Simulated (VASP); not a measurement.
Here is a VASP 6.6.1 calculation.

File INCAR:

```
PREC = Accurate ; ENCUT = 520
EDIFF = 1E-7 ; ISMEAR = 0
SIGMA = 0.05 ; LREAL = F
LASPH = T ; NELM = 150
ALGO = Normal ; ISIF = 2
LWAVE = F ; LCHARG = F
ISPIN = 2 ; MAGMOM = 0.05 0 0
LORBIT = 11 ; LMAXMIX = 6
GGA = PE ; NBANDS = 22
```

File KPOINTS:

```
Automatic mesh
0
Gamma
  10 10 10
```

Contents of POSCAR:

```
PaSi2
1.0
    4.0550307021      0.0000000000      0.0000000000
   -2.0275153511      3.5117596012      0.0000000000
    0.0000000000      0.0000000000      3.9327353996
Pa Si
1 2
Direct
    0.0000000000      0.0000000000      0.0000000000
    0.3333333333      0.6666666667      0.5000000000
    0.6666666667      0.3333333333      0.5000000000
```

Potentials or basis: VASP PAW PBE potentials, release 64 (Pa, Si).

Launch:

```sh
$ cat potpaw_PBE.64/Pa/POTCAR potpaw_PBE.64/Si/POTCAR > POTCAR
$ mpirun -np 1 vasp_std > vasp.out
```

(1) What does it give for the pressure?

(2) Estimate the net moment.

Results:

(1) -0.6 GPa.

(2) 0.00 μB per cell.

Cost: the PBE single point behind this (3 atoms in its input) needed 1.7 min of wall time on one MPI rank of Intel Xeon 6975P-C (Granite Rapids). The host was shared with other jobs.
